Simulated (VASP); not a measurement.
# CaSe (P1) in VASP: a series of runs

CaSe is run at these levels: PBE; tasks: single point.

Everything below comes from runs of VASP 6.6.1. Logs are shortened: lines on timing, memory, paths and dates and some standing lists are left out, and cuts for length are marked.

### 1 The cell of the first run

The typed cell holds 8 atoms: a = 7.311 Å, b = 7.277 Å, c = 4.145 Å, α = 89.63°, β = 73.40°, γ = 100.85°.

### 2 Single point, PBE

The input, INCAR:

```
SYSTEM = CaSe
ALGO = Normal ; EDIFF = 1E-7
ENCUT = 520 ; GGA = PE
ISIF = 2 ; ISMEAR = 0
LASPH = .TRUE. ; LCHARG = .FALSE.
LREAL = .FALSE. ; LWAVE = .FALSE.
NBANDS = 42 ; NELM = 100
PREC = Accurate ; SIGMA = 0.1
```

The input, KPOINTS:

```
k-points
0
G
  2 2 4
  0 0 0
```

The input, POSCAR:

```
CaSe
1.0
   -3.0342200000      5.9766250000      2.9199210000
    3.0411890000     -3.0083490000      5.8868840000
    2.9322480000      2.9297430000      0.0151680000
Ca Se
4 4
Direct
    0.9890076840      0.9984824079      1.0038622856
    0.9974620367      0.4890810727      0.5035015055
    0.4962360957      0.7397138065      0.7671697601
    0.4996697600      0.2288526730      0.2661943149
    0.2618731795      0.3890525324      0.8736732216
    0.2332972910      0.8553955865      0.3986517027
    0.7588911457      0.1319894436      0.5889545659
    0.7440480419      0.6195075909      0.1520419755
```

Potentials or basis: VASP PAW PBE potentials, release 64 (Ca_sv, Se).

Run with:

```sh
> cat potpaw_PBE.64/Ca_sv/POTCAR potpaw_PBE.64/Se/POTCAR > POTCAR
> mpirun -np 1 vasp_std > vasp.out
```

OUTCAR:

```text
SYSTEM = CaSe
   EDIFF = 1E-7
   ENCUT = 520
   GGA = PE
   ISIF = 2
   ISMEAR = 0
   LASPH = .TRUE.
   LREAL = .FALSE.
   NELM = 100
   PREC = Accurate

 ion  position               nearest neighbor table
   1  0.989  0.998  0.004-   7 2.82   8 2.95   6 2.96
   2  0.997  0.489  0.504-   7 2.80   6 2.84   8 2.94   5 2.96   5 2.97
   3  0.496  0.740  0.767-   5 2.75   8 2.92   8 2.97
   4  0.500  0.229  0.266-   7 2.80   6 2.98
   5  0.262  0.389  0.874-   3 2.75   2 2.96   2 2.97
   6  0.233  0.855  0.399-   2 2.84   1 2.96   4 2.98
   7  0.759  0.132  0.589-   4 2.80   2 2.80   1 2.82
   8  0.744  0.620  0.152-   3 2.92   2 2.94   1 2.95   3 2.97

  LATTYP: Found a triclinic cell.
 ALAT       =     4.1450817179
 B/A-ratio  =     3.3070057848
 C/A-ratio  =     2.0259572624
 COS(alpha) =     0.0029357744
 COS(beta)  =     0.4991418471
 COS(gamma) =     0.7514046644

  Lattice vectors:

 A1 = (  -2.9322480000,  -2.9297430000,  -0.0151680000)
 A2 = (  -8.7897750000,  -5.8209530000,   8.7613010000)
 A3 = (  -5.9734370000,   0.0786060000,  -5.9020520000)

Analysis of symmetry for initial positions (statically):
=====================================================================
 Subroutine PRICEL returns:
 Original cell was already a primitive cell.

 Routine SETGRP: Setting up the symmetry group for a
 triclinic supercell.

 Subroutine GETGRP returns: Found  1 space group operations
 (whereof  1 operations were pure point group operations)
 out of a pool of  2 trial point group operations.

The static configuration has the point symmetry C_1 .

Analysis of symmetry for dynamics (positions and initial velocities):
=====================================================================
 Subroutine PRICEL returns:
 Original cell was already a primitive cell.

 Routine SETGRP: Setting up the symmetry group for a
 triclinic supercell.

 Subroutine GETGRP returns: Found  1 space group operations
 (whereof  1 operations were pure point group operations)
 out of a pool of  2 trial point group operations.

The dynamic configuration has the point symmetry C_1 .

 Subroutine INISYM returns: Found  1 space group operations
 (whereof  1 operations are pure point group operations),
 and found     1 'primitive' translations

----------------------------------------------------------------------------------------

                                     Primitive cell

  volume of cell :     207.1349

  direct lattice vectors                    reciprocal lattice vectors
    -3.034220000  5.976625000  2.919921000    -0.083485130  0.083113330  0.085601816
     3.041189000 -3.008349000  5.886884000     0.040862080 -0.041557235  0.127522816
     2.932248000  2.929743000  0.015168000     0.212266643  0.129104883 -0.043681927

  length of vectors
     7.311120027  7.276977221  4.145081718     0.145620272  0.140209779  0.252256436

  position of ions in fractional coordinates (direct lattice)
     0.989007684  0.998482408  0.003862286
     0.997462037  0.489081073  0.503501505
     0.496236096  0.739713806  0.767169760
     0.499669760  0.228852673  0.266194315
     0.261873180  0.389052532  0.873673222
     0.233297291  0.855395587  0.398651703
     0.758891146  0.131989444  0.588954566
     0.744048042  0.619507591  0.152041975

  ion indices of the primitive-cell ions
   primitive index   ion index
                 1           1
                 2           2
                 3           3
                 4           4
                 5           5
                 6           6
                 7           7
                 8           8

----------------------------------------------------------------------------------------

 KPOINTS: k-points

Automatic generation of k-mesh.
 Grid dimensions read from file:
 generate k-points for:    2    2    4

 Generating k-lattice:

  Cartesian coordinates                     Fractional coordinates (reciprocal lattice)
    -0.041742565  0.041556665  0.042800908     0.500000000  0.000000000 -0.000000000
     0.020431040 -0.020778617  0.063761408     0.000000000  0.500000000  0.000000000
     0.053066661  0.032276221 -0.010920482     0.000000000  0.000000000  0.250000000

  Length of vectors
     0.072810136  0.070104889  0.063064109

  Shift w.r.t. Gamma in fractional coordinates (k-lattice)
     0.000000000  0.000000000  0.000000000

 Subroutine IBZKPT returns following result:
 ===========================================

 Found     12 irreducible k-points:

 Following reciprocal coordinates:
            Coordinates               Weight
  0.000000  0.000000  0.000000      1.000000
  0.500000  0.000000  0.000000      1.000000
  0.000000  0.500000 -0.000000      1.000000
  0.500000  0.500000  0.000000      1.000000
  0.000000  0.000000  0.250000      2.000000
  0.500000  0.000000  0.250000      2.000000
  0.000000  0.500000  0.250000      2.000000
  0.500000  0.500000  0.250000      2.000000
  0.000000  0.000000  0.500000      1.000000
  0.500000  0.000000  0.500000      1.000000
 -0.000000  0.500000  0.500000      1.000000
  0.500000  0.500000  0.500000      1.000000
   k-points           NKPTS =     12   k-points in BZ     NKDIM =     12   number of bands    NBANDS=     42
   number of dos      NEDOS =    301   number of ions     NIONS =      8
   total plane-waves  NPLWV =  93312
   dimension x,y,z NGX =    54 NGY =   54 NGZ =   32
   dimension x,y,z NGXF=   108 NGYF=  108 NGZF=   64
   ions per type =               4   4
   NGX,Y,Z   is equivalent  to a cutoff of  12.28, 12.34, 12.83 a.u.
   NGXF,Y,Z  is equivalent  to a cutoff of  24.56, 24.67, 25.67 a.u.
 SYSTEM =  CaSe
   PREC   = accura    normal or accurate (medium, high low for compatibility)
   ISTART =      0    job   : 0-new  1-cont  2-samecut
   ICHARG =      2    charge: 1-file 2-atom 10-const
   ISPIN  =      1    spin polarized calculation?
   LNONCOLLINEAR =      F non collinear calculations
   LSORBIT =      F    spin-orbit coupling
   LASPH  =      T    aspherical Exc in radial PAW
   ENCUT  =  520.0 eV  38.22 Ry    6.18 a.u.  13.59 13.53  7.71*2*pi/ulx,y,z
   NELM   =    100;   NELMIN=  2; NELMDL= -5     # of ELM steps
   EDIFF  = 0.1E-06   stopping-criterion for ELM
   LREAL  =      F    real-space projection
   EDIFFG = 0.1E-05   stopping-criterion for IOM
   NSW    =      0    number of steps for IOM
   IBRION =     -1    ionic relax: 0-MD 1-quasi-New 2-CG
   NFREE  =      0    steps in history (QN), initial steepest desc. (CG)
   ISIF   =      2    stress and relaxation
   ISYM   =      2    0-nonsym 1-usesym 2-fastsym
   POTIM  = 0.5000    time-step for ionic-motion
   TEBEG  =    0.0;   TEEND  =   0.0 temperature during run
   PSTRESS=    0.0 pullay stress
   NELECT =      64.0000    total number of electrons
   NUPDOWN=      -1.0000    fix difference up-down
   EMIN   =  10.00;   EMAX   =-10.00  energy-range for DOS
   EFERMI =   0.00;   METHOD = LEGACY
   ISMEAR =     0;   SIGMA  =   0.10  broadening in eV -4-tet -1-fermi 0-gaus
   EFERMI_NEDOS =   21; number of points for ismear=-14 and -15
   IALGO  =     38    algorithm
   IMIX   =      4    mixing-type and parameters
     AMIX     =   0.40;   BMIX     =  1.00
     AMIX_MAG =   1.60;   BMIX_MAG =  1.00
  volume/ion in A,a.u.               =      25.89       174.73
  Fermi-wavevector in a.u.,A,eV,Ry     =   1.106752  2.091458 16.665780  1.224900
  Thomas-Fermi vector in A             =   2.243257
   LORBIT       =      0    0 simple, 1 ext, 2 COOP (PROOUT), +10 PAW based schemes
   GGA     = PE    functional components
   LHFCALC =     F    Hartree Fock is set to
   AEXX    =    0.0000 exact exchange contribution
   IVDW    =     0    specifies the selected vdW correction
   LEPSILON=     F    determine dielectric tensor
   LRPA    =     F    only Hartree local field effects (RPA)
 non-spin polarized calculation
 Gauss-broadening in eV      SIGMA  =   0.10
  energy-cutoff  :      520.00
  volume of cell :      207.13
 maximum number of plane-waves:      5607
   NGX = 27   NGY = 27   NGZ = 15

 number of electron      63.9999998 magnetization

 Free energy of the ion-electron system (eV)
  ---------------------------------------------------
  ext. energy  EPLUGINS =         0.00000000
  ---------------------------------------------------
  free energy    TOTEN  =       -37.57991125 eV

  energy without entropy =      -37.57991125  energy(sigma->0) =      -37.57991125

 E-fermi :   3.0551     XC(G=0):  -9.1458

 val. band max:        2.5641992389   @ k =   0.0000   0.0000   0.0000
 cond. band min:       4.4819193929   @ k =   0.5000   0.0000   0.0000
 fundamental gap:      1.9177201540
 Fermi energy:         3.0550642864

 k-point     1 :       0.0000    0.0000    0.0000
  band No.  band energies     occupation
      1     -37.4443      2.00000
      2     -37.4011      2.00000
      3     -37.2052      2.00000
      4     -37.1408      2.00000
      5     -18.5135      2.00000
      6     -18.4757      2.00000
[... 34 lines left out ...]
     41       6.9915      0.00000
     42       7.7203      0.00000

 k-point     2 :       0.5000    0.0000    0.0000
  band No.  band energies     occupation
      1     -37.4442      2.00000
      2     -37.4012      2.00000
      3     -37.2052      2.00000
      4     -37.1409      2.00000
      5     -18.5043      2.00000
      6     -18.4789      2.00000
[... 34 lines left out ...]
     41       7.4403      0.00000
     42       7.4904      0.00000

 k-point     3 :       0.0000    0.5000   -0.0000
  band No.  band energies     occupation
      1     -37.4442      2.00000
      2     -37.4011      2.00000
      3     -37.2052      2.00000
      4     -37.1408      2.00000
      5     -18.5090      2.00000
      6     -18.4687      2.00000
[... 34 lines left out ...]
     41       7.1946      0.00000
     42       7.3504      0.00000

 k-point     4 :       0.5000    0.5000    0.0000
  band No.  band energies     occupation
      1     -37.4442      2.00000
      2     -37.4012      2.00000
      3     -37.2052      2.00000
      4     -37.1409      2.00000
      5     -18.4984      2.00000
      6     -18.4774      2.00000
[... 34 lines left out ...]
     41       7.4887      0.00000
     42       7.5617      0.00000

 k-point     5 :       0.0000    0.0000    0.2500
  band No.  band energies     occupation
      1     -37.4430      2.00000
      2     -37.3999      2.00000
      3     -37.2040      2.00000
      4     -37.1396      2.00000
      5     -18.4994      2.00000
      6     -18.4922      2.00000
[... 34 lines left out ...]
     41       7.3533      0.00000
     42       7.5834      0.00000

 k-point     6 :       0.5000    0.0000    0.2500
  band No.  band energies     occupation
      1     -37.4429      2.00000
      2     -37.3999      2.00000
      3     -37.2040      2.00000
      4     -37.1396      2.00000
      5     -18.4993      2.00000
      6     -18.4902      2.00000
[... 34 lines left out ...]
     41       7.4925      0.00000
     42       7.7638      0.00000

 k-point     7 :       0.0000    0.5000    0.2500
  band No.  band energies     occupation
      1     -37.4430      2.00000
      2     -37.3999      2.00000
      3     -37.2040      2.00000
      4     -37.1396      2.00000
      5     -18.4985      2.00000
      6     -18.4929      2.00000
[... 34 lines left out ...]
     41       7.5109      0.00000
     42       7.6004      0.00000

 k-point     8 :       0.5000    0.5000    0.2500
  band No.  band energies     occupation
      1     -37.4429      2.00000
      2     -37.3999      2.00000
      3     -37.2040      2.00000
      4     -37.1396      2.00000
      5     -18.4997      2.00000
      6     -18.4904      2.00000
[... 34 lines left out ...]
     41       7.6372      0.00000
     42       7.8502      0.00000

 k-point     9 :       0.0000    0.0000    0.5000
  band No.  band energies     occupation
      1     -37.4417      2.00000
      2     -37.3986      2.00000
      3     -37.2027      2.00000
      4     -37.1384      2.00000
      5     -18.5240      2.00000
      6     -18.4861      2.00000
[... 34 lines left out ...]
     41       7.8361      0.00000
     42       7.9443      0.00000

 k-point    10 :       0.5000    0.0000    0.5000
  band No.  band energies     occupation
      1     -37.4417      2.00000
      2     -37.3986      2.00000
      3     -37.2027      2.00000
      4     -37.1384      2.00000
      5     -18.5233      2.00000
      6     -18.4925      2.00000
[... 34 lines left out ...]
     41       7.8973      0.00000
     42       7.9417      0.00000

 k-point    11 :      -0.0000    0.5000    0.5000
  band No.  band energies     occupation
      1     -37.4417      2.00000
      2     -37.3986      2.00000
      3     -37.2027      2.00000
      4     -37.1384      2.00000
      5     -18.5279      2.00000
      6     -18.4879      2.00000
[... 34 lines left out ...]
     41       7.9474      0.00000
     42       8.0718      0.00000

 k-point    12 :       0.5000    0.5000    0.5000
  band No.  band energies     occupation
      1     -37.4417      2.00000
      2     -37.3986      2.00000
      3     -37.2027      2.00000
      4     -37.1384      2.00000
      5     -18.5271      2.00000
      6     -18.4942      2.00000
[... 34 lines left out ...]
     41       7.9707      0.00000
     42       8.1171      0.00000

------------------------ aborting loop because EDIFF is reached ----------------------------------------

  FORCE on cell =-STRESS in cart. coord.  units (eV):
  Direction    XX          YY          ZZ          XY          YZ          ZX
  --------------------------------------------------------------------------------------
  -------------------------------------------------------------------------------------
  Total        1.5046492      1.6191158      3.7080498      0.8811199      0.1816883     -0.2469648
  in kB       11.6383786     12.5237711     28.6815597      6.8154137      1.4053486     -1.9102593
  external PRESSURE =      17.6145698 kB  Pullay stress =       0.0000000 kB

 VOLUME and BASIS-vectors are now :
 -----------------------------------------------------------------------------
  energy-cutoff  :      520.00
  volume of cell :      207.13
      direct lattice vectors                 reciprocal lattice vectors
    -3.034220000  5.976625000  2.919921000    -0.083485130  0.083113330  0.085601816
     3.041189000 -3.008349000  5.886884000     0.040862080 -0.041557235  0.127522816
     2.932248000  2.929743000  0.015168000     0.212266643  0.129104883 -0.043681927

 POSITION                                       TOTAL-FORCE (eV/Angst)
 -----------------------------------------------------------------------------------
      0.04703      2.91846      8.76583        -0.443988      0.277540      0.055321
     -0.06274      5.96526      5.79931         0.168513      0.002751      0.338745
      2.99345      2.98811      5.81522         0.033091     -0.006268      0.397385
     -0.03958      3.07775      2.81026         0.150969     -0.687998      0.220075
      2.95043      2.95435      3.06821        -0.130129      0.157330     -1.090073
      3.06249     -0.01105      5.72287        -0.076426     -0.096267      0.728502
     -0.17428      5.86402      3.00184         0.536543      0.497812     -0.665352
      0.07226      3.02865      5.82184        -0.238574     -0.144900      0.015397
 -----------------------------------------------------------------------------------
    total drift:                               -0.000136      0.000111     -0.000277

  FREE ENERGIE OF THE ION-ELECTRON SYSTEM (eV)
  ---------------------------------------------------
  free  energy   TOTEN  =       -37.5799112547 eV

  energy  without entropy=      -37.5799112547  energy(sigma->0) =      -37.57991125
```

It took 71 s on 1 thread of Intel Xeon 6975P-C (Granite Rapids), shared host; peak memory 0.32 GiB.

What came out:

* Free energy: -37.5799 eV
* Pressure: 1.8 GPa
* Largest force: 1.109 eV/Å
* Band gap on the k mesh: 1.92 eV

Forces on the atoms (eV/Å):
```
Ca  -0.444  0.278  0.055
Ca   0.169  0.003  0.339
Ca   0.033 -0.006  0.397
Ca   0.151 -0.688  0.220
Se  -0.130  0.157 -1.090
Se  -0.076 -0.096  0.729
Se   0.537  0.498 -0.665
Se  -0.239 -0.145  0.015
```

Levels at points of the mesh, in eV from the valence-band top:
| k point | band 29 | band 30 | band 31 | band 32 | band 33 | band 34 | band 35 | band 36 |
| --- | --- | --- | --- | --- | --- | --- | --- | --- |
| (0.00, 0.00, 0.00) | -1.01 | -0.19 | -0.10 | 0.00 | 3.07 | 3.16 | 3.32 | 3.50 |
| (0.50, 0.00, 0.00) | -0.85 | -0.78 | -0.72 | -0.60 | 1.92 | 3.56 | 3.59 | 4.16 |
| (0.00, 0.50, 0.00) | -1.02 | -0.74 | -0.59 | -0.37 | 3.11 | 3.37 | 4.00 | 4.08 |
| (0.50, 0.50, 0.00) | -0.93 | -0.88 | -0.78 | -0.72 | 2.56 | 2.77 | 3.72 | 4.00 |
| (0.00, 0.00, 0.50) | -1.45 | -1.39 | -1.24 | -1.14 | 3.30 | 3.54 | 3.74 | 3.80 |
| (0.50, 0.00, 0.50) | -1.45 | -1.36 | -1.28 | -1.08 | 3.33 | 3.49 | 3.77 | 3.79 |
| (0.00, 0.50, 0.50) | -1.24 | -1.10 | -1.07 | -0.91 | 1.92 | 3.18 | 3.29 | 4.31 |
| (0.50, 0.50, 0.50) | -1.21 | -1.18 | -1.03 | -0.93 | 1.93 | 3.22 | 3.28 | 4.29 |

Caveat: the k points lie up to 0.46 Å⁻¹ apart; forces of over 1 eV/Å act on the atoms, so gaps and moduli don't describe the material at rest. A k mesh can miss the band edges.

(Continued in part 2 of 2.)
